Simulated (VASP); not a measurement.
# AlRu (Pm-3m) in VASP: single point with r2SCAN

Aim: the single point of AlRu with r2SCAN.

Program: VASP 6.6.1. These are calculated values, not measurements. Logs are shortened: lines on timing, memory, paths and dates and some standing lists are left out, and cuts for length are marked.

## (1) The cell of the first run

Symmetry: Pm-3m, No. 221, cubic system. The conventional cell has a = 2.992 Å, b = 2.992 Å, c = 2.992 Å, α = 90.00°, β = 90.00°, γ = 90.00°. Al (site symmetry m-3m) has 8 Ru at 2.59 Å and 6 Al at 2.99 Å within 3.4 Å. Within 3.4 Å of Ru (site symmetry m-3m) lie 8 Al at 2.59 Å and 6 Ru at 2.99 Å.

## (2) Single point, r2SCAN

POSCAR reads:

```
AlRu
1.0
    2.9916000000      0.0000000000      0.0000000000
    0.0000000000      2.9916000000      0.0000000000
    0.0000000000      0.0000000000      2.9916000000
Al Ru
1 1
Direct
    0.0000000000      0.0000000000      0.0000000000
    0.5000000000      0.5000000000      0.5000000000
```

INCAR.step1 reads:

```
ALGO     = Normal         # electronic algorithm
EDIFF    = 1E-5           # SCF threshold, eV
ENCUT    = 550            # plane-wave cutoff, eV
GGA      = PE             # functional
GGA_COMPAT= False        
ISMEAR   = 1              # smearing method
LASPH    = True           # aspherical terms in the spheres
LCHARG   = False          # write CHGCAR
LREAL    = False          # projectors in reciprocal space
LWAVE    = True           # write WAVECAR
NBANDS   = 16             # bands
NELM     = 120            # most SCF steps
PREC     = Accurate       # precision mode
SIGMA    = 0.05           # smearing width, eV
```

INCAR.step2 reads:

```
ALGO     = Normal         # electronic algorithm
EDIFF    = 1E-6           # SCF threshold, eV
ENCUT    = 550            # plane-wave cutoff, eV
GGA_COMPAT= False        
ISIF     = 2              # what is computed and relaxed
ISMEAR   = 1              # smearing method
ISTART   = 1            
LASPH    = True           # aspherical terms in the spheres
LCHARG   = False          # write CHGCAR
LMIXTAU  = True         
LREAL    = False          # projectors in reciprocal space
LWAVE    = False          # write WAVECAR
METAGGA  = R2SCAN         # meta-GGA
NBANDS   = 16             # bands
NELM     = 120            # most SCF steps
PREC     = Accurate       # precision mode
SIGMA    = 0.05           # smearing width, eV
```

KPOINTS reads:

```
k-points
0
Gamma
  14 14 14
```

Potentials or basis: VASP PAW PBE potentials, release 64 (Al, Ru_pv).

Started as:

```console
cat potpaw_PBE.64/Al/POTCAR potpaw_PBE.64/Ru_pv/POTCAR > POTCAR
cp INCAR.step1 INCAR
mpirun -np 1 vasp_std > vasp.out
cp INCAR.step2 INCAR
mpirun -np 1 vasp_std > vasp.out
```

OUTCAR:

```text
EDIFF = 1E-6
   ENCUT = 550
   ISIF = 2
   ISMEAR = 1
   ISTART = 1
   LASPH = True
   LREAL = False
   METAGGA = R2SCAN
   NELM = 120
   PREC = Accurate

 ion  position               nearest neighbor table
   1  0.000  0.000  0.000-   2 2.59   2 2.59   2 2.59   2 2.59   2 2.59   2 2.59   2 2.59   2 2.59

   2  0.500  0.500  0.500-   1 2.59   1 2.59   1 2.59   1 2.59   1 2.59   1 2.59   1 2.59   1 2.59

  LATTYP: Found a simple cubic cell.
 ALAT       =     2.9916000000

  Lattice vectors:

 A1 = (   2.9916000000,   0.0000000000,   0.0000000000)
 A2 = (   0.0000000000,   2.9916000000,   0.0000000000)
 A3 = (   0.0000000000,   0.0000000000,   2.9916000000)

Analysis of symmetry for initial positions (statically):
=====================================================================
 Subroutine PRICEL returns:
 Original cell was already a primitive cell.

 Routine SETGRP: Setting up the symmetry group for a
 simple cubic supercell.

 Subroutine GETGRP returns: Found 48 space group operations
 (whereof 48 operations were pure point group operations)
 out of a pool of 48 trial point group operations.

The static configuration has the point symmetry O_h .

Analysis of symmetry for dynamics (positions and initial velocities):
=====================================================================
 Subroutine PRICEL returns:
 Original cell was already a primitive cell.

 Routine SETGRP: Setting up the symmetry group for a
 simple cubic supercell.

 Subroutine GETGRP returns: Found 48 space group operations
 (whereof 48 operations were pure point group operations)
 out of a pool of 48 trial point group operations.

The dynamic configuration has the point symmetry O_h .

 Subroutine INISYM returns: Found 48 space group operations
 (whereof 48 operations are pure point group operations),
 and found     1 'primitive' translations

----------------------------------------------------------------------------------------

                                     Primitive cell

  volume of cell :      26.7738

  direct lattice vectors                    reciprocal lattice vectors
     2.991600000  0.000000000  0.000000000     0.334269287  0.000000000  0.000000000
     0.000000000  2.991600000  0.000000000     0.000000000  0.334269287  0.000000000
     0.000000000  0.000000000  2.991600000     0.000000000  0.000000000  0.334269287

  length of vectors
     2.991600000  2.991600000  2.991600000     0.334269287  0.334269287  0.334269287

  position of ions in fractional coordinates (direct lattice)
     0.000000000  0.000000000  0.000000000
     0.500000000  0.500000000  0.500000000

  ion indices of the primitive-cell ions
   primitive index   ion index
                 1           1
                 2           2

----------------------------------------------------------------------------------------

 KPOINTS: k-points

Automatic generation of k-mesh.
 Grid dimensions read from file:
 generate k-points for:   14   14   14

 Generating k-lattice:

  Cartesian coordinates                     Fractional coordinates (reciprocal lattice)
     0.023876378  0.000000000  0.000000000     0.071428571  0.000000000  0.000000000
     0.000000000  0.023876378  0.000000000     0.000000000  0.071428571  0.000000000
     0.000000000  0.000000000  0.023876378     0.000000000  0.000000000  0.071428571

  Length of vectors
     0.023876378  0.023876378  0.023876378

  Shift w.r.t. Gamma in fractional coordinates (k-lattice)
     0.000000000  0.000000000  0.000000000

 Subroutine IBZKPT returns following result:
 ===========================================

 Found    120 irreducible k-points:

 Following reciprocal coordinates:
            Coordinates               Weight
  0.000000  0.000000  0.000000      1.000000
  0.071429  0.000000  0.000000      6.000000
  0.142857  0.000000  0.000000      6.000000
  0.214286  0.000000  0.000000      6.000000
  0.285714  0.000000  0.000000      6.000000
  0.357143  0.000000  0.000000      6.000000
[... 16 lines left out ...]
  0.285714  0.214286  0.000000     24.000000
  0.357143  0.214286  0.000000     24.000000
 [... further k-points ...]
   k-points           NKPTS =    120   k-points in BZ     NKDIM =    120   number of bands    NBANDS=     16
   number of dos      NEDOS =    301   number of ions     NIONS =      2
   total plane-waves  NPLWV =  13824
   dimension x,y,z NGX =    24 NGY =   24 NGZ =   24
   dimension x,y,z NGXF=    48 NGYF=   48 NGZF=   48
   ions per type =               1   1
   NGX,Y,Z   is equivalent  to a cutoff of  13.34, 13.34, 13.34 a.u.
   NGXF,Y,Z  is equivalent  to a cutoff of  26.67, 26.67, 26.67 a.u.
 SYSTEM =  unknown system
   PREC   = accura    normal or accurate (medium, high low for compatibility)
   ISTART =      1    job   : 0-new  1-cont  2-samecut
   ICHARG =      0    charge: 1-file 2-atom 10-const
   ISPIN  =      1    spin polarized calculation?
   LNONCOLLINEAR =      F non collinear calculations
   LSORBIT =      F    spin-orbit coupling
   LASPH  =      T    aspherical Exc in radial PAW
   ENCUT  =  550.0 eV  40.42 Ry    6.36 a.u.   5.72  5.72  5.72*2*pi/ulx,y,z
   NELM   =    120;   NELMIN=  2; NELMDL=  0     # of ELM steps
   EDIFF  = 0.1E-05   stopping-criterion for ELM
   LREAL  =      F    real-space projection
   EDIFFG = 0.1E-04   stopping-criterion for IOM
   NSW    =      0    number of steps for IOM
   IBRION =     -1    ionic relax: 0-MD 1-quasi-New 2-CG
   NFREE  =      0    steps in history (QN), initial steepest desc. (CG)
   ISIF   =      2    stress and relaxation
   ISYM   =      2    0-nonsym 1-usesym 2-fastsym
   POTIM  = 0.5000    time-step for ionic-motion
   TEBEG  =    0.0;   TEEND  =   0.0 temperature during run
   PSTRESS=    0.0 pullay stress
   NELECT =      17.0000    total number of electrons
   NUPDOWN=      -1.0000    fix difference up-down
   EMIN   =  10.00;   EMAX   =-10.00  energy-range for DOS
   EFERMI =   0.00;   METHOD = LEGACY
   ISMEAR =     1;   SIGMA  =   0.05  broadening in eV -4-tet -1-fermi 0-gaus
   EFERMI_NEDOS =   21; number of points for ismear=-14 and -15
   IALGO  =     38    algorithm
   IMIX   =      4    mixing-type and parameters
     AMIX     =   0.40;   BMIX     =  1.00
     AMIX_MAG =   1.60;   BMIX_MAG =  1.00
  volume/ion in A,a.u.               =      13.39        90.34
  Fermi-wavevector in a.u.,A,eV,Ry     =   1.407087  2.659009 26.938090  1.979894
  Thomas-Fermi vector in A             =   2.529382
   LORBIT       =      0    0 simple, 1 ext, 2 COOP (PROOUT), +10 PAW based schemes
   METAGGA = R2SCAN    functional components
   LHFCALC =     F    Hartree Fock is set to
   AEXX    =    0.0000 exact exchange contribution
   IVDW    =     0    specifies the selected vdW correction
   LEPSILON=     F    determine dielectric tensor
   LRPA    =     F    only Hartree local field effects (RPA)
 non-spin polarized calculation
 Methfessel and Paxton  Order N= 1 SIGMA  =   0.05
  energy-cutoff  :      550.00
  volume of cell :       26.77
 maximum number of plane-waves:       804
 NGX is ok and might be reduce to    24

 number of electron      16.9999995 magnetization

 Free energy of the ion-electron system (eV)
  ---------------------------------------------------
  ext. energy  EPLUGINS =         0.00000000
  ---------------------------------------------------
  free energy    TOTEN  =       -33.60137414 eV

  energy without entropy =      -33.60120631  energy(sigma->0) =      -33.60131819

 E-fermi :  10.5548     XC(G=0): -13.6164

 val. band max:       10.5468450315   @ k =   0.1429   0.0714   0.0714
 cond. band min:      10.5570765016   @ k =   0.3571   0.1429   0.0000
 fundamental gap:      0.0102314701
 Fermi energy:        10.5548222712

 k-point     1 :       0.0000    0.0000    0.0000
  band No.  band energies     occupation
      1     -32.5102      2.00000
      2     -32.5102      2.00000
      3     -32.5102      2.00000
      4       0.3948      2.00000
      5       6.8862      2.00000
      6       6.8862      2.00000
[... 8 lines left out ...]
     15      22.0351      0.00000
     16      27.0428      0.00000

 k-point     2 :       0.0714    0.0000    0.0000
  band No.  band energies     occupation
      1     -32.5218      2.00000
      2     -32.5092      2.00000
      3     -32.5092      2.00000
      4       0.4987      2.00000
      5       6.9200      2.00000
      6       6.9238      2.00000
[... 8 lines left out ...]
     15      22.4627      0.00000
     16      27.3523      0.00000

 k-point     3 :       0.1429    0.0000    0.0000
  band No.  band energies     occupation
      1     -32.5543      2.00000
      2     -32.5064      2.00000
      3     -32.5064      2.00000
      4       0.8058      2.00000
      5       6.9922      2.00000
      6       7.0319      2.00000
[... 8 lines left out ...]
     15      23.2536      0.00000
     16      28.3208      0.00000

 k-point     4 :       0.2143    0.0000    0.0000
  band No.  band energies     occupation
      1     -32.6009      2.00000
      2     -32.5024      2.00000
      3     -32.5024      2.00000
      4       1.3017      2.00000
      5       7.0111      2.00000
      6       7.1956      2.00000
[... 8 lines left out ...]
     15      23.9045      0.00000
     16      28.6677      0.00000

 k-point     5 :       0.2857    0.0000    0.0000
  band No.  band energies     occupation
      1     -32.6524      2.00000
      2     -32.4979      2.00000
      3     -32.4979      2.00000
      4       1.9644      2.00000
      5       6.8334      2.00000
      6       7.3891      2.00000
[... 8 lines left out ...]
     15      24.3479      0.00000
     16      27.3126      0.00000

 k-point     6 :       0.3571    0.0000    0.0000
  band No.  band energies     occupation
      1     -32.6985      2.00000
      2     -32.4939      2.00000
      3     -32.4939      2.00000
      4       2.7638      2.00000
      5       6.3482      2.00000
      6       7.5759      2.00000
[... 8 lines left out ...]
     15      24.6311      0.00000
     16      25.9953      0.00000
[... 267 lines left out ...]
 k-point    21 :       0.5000    0.1429    0.0000
  band No.  band energies     occupation
      1     -32.7358      2.00000
      2     -32.5322      2.00000
      3     -32.4863      2.00000
      4       4.7779      2.00000
      5       4.8474      2.00000
      6       7.9847      2.00000
[... 8 lines left out ...]
     15      23.1762      0.00000
     16      23.7498      0.00000

 k-point    22 :       0.2143    0.2143    0.0000
  band No.  band energies     occupation
      1     -32.5944      2.00000
      2     -32.5888      2.00000
      3     -32.4945      2.00000
      4       2.1329      2.00000
      5       7.1611      2.00000
      6       7.5239      2.00000
[... 8 lines left out ...]
     15      25.9526      0.00000
     16      26.2420      0.00000

 k-point    23 :       0.2857    0.2143    0.0000
  band No.  band energies     occupation
      1     -32.6423      2.00000
      2     -32.5861      2.00000
      3     -32.4900      2.00000
      4       2.7242      2.00000
      5       6.9424      2.00000
      6       7.7357      2.00000
[... 8 lines left out ...]
     15      25.1010      0.00000
     16      26.8078      0.00000

 k-point    24 :       0.3571    0.2143    0.0000
  band No.  band energies     occupation
      1     -32.6875      2.00000
      2     -32.5813      2.00000
      3     -32.4860      2.00000
      4       3.4163      2.00000
      5       6.4616      2.00000
      6       7.9532      2.00000
[... 8 lines left out ...]
     15      23.9580      0.00000
     16      25.7826      0.00000

 [... further k-points ...]

------------------------ aborting loop because EDIFF is reached ----------------------------------------

  FORCE on cell =-STRESS in cart. coord.  units (eV):
  Direction    XX          YY          ZZ          XY          YZ          ZX
  --------------------------------------------------------------------------------------
  -------------------------------------------------------------------------------------
  Total       -0.3131860     -0.3131860     -0.3131860      0.0000000     -0.0000000      0.0000000
  in kB      -18.7414117    -18.7414117    -18.7414117      0.0000000     -0.0000000      0.0000000
  external PRESSURE =     -18.7414117 kB  Pullay stress =       0.0000000 kB

 VOLUME and BASIS-vectors are now :
 -----------------------------------------------------------------------------
  energy-cutoff  :      550.00
  volume of cell :       26.77
      direct lattice vectors                 reciprocal lattice vectors
     2.991600000  0.000000000  0.000000000     0.334269287  0.000000000  0.000000000
     0.000000000  2.991600000  0.000000000     0.000000000  0.334269287  0.000000000
     0.000000000  0.000000000  2.991600000     0.000000000  0.000000000  0.334269287

 POSITION                                       TOTAL-FORCE (eV/Angst)
 -----------------------------------------------------------------------------------
      0.00000      0.00000      0.00000         0.000000      0.000000      0.000000
      1.49580      1.49580      1.49580         0.000000      0.000000      0.000000
 -----------------------------------------------------------------------------------
    total drift:                                0.000000     -0.000000     -0.000000

  FREE ENERGIE OF THE ION-ELECTRON SYSTEM (eV)
  ---------------------------------------------------
  free  energy   TOTEN  =       -33.6013741366 eV

  energy  without entropy=      -33.6012063078  energy(sigma->0) =      -33.60131819
```

Run time: 96 s. Hardware: 1 thread of Intel Xeon 8481C, shared host; peak memory 0.18 GiB.

Results:

- Free energy: -33.6014 eV
- Pressure: -1.9 GPa
- Band gap on the k mesh: zero (an odd number of electrons rules out a gap without spin polarisation)

Caveat: the PAW data sets were made with another functional, which shifts forces and pressure a little.
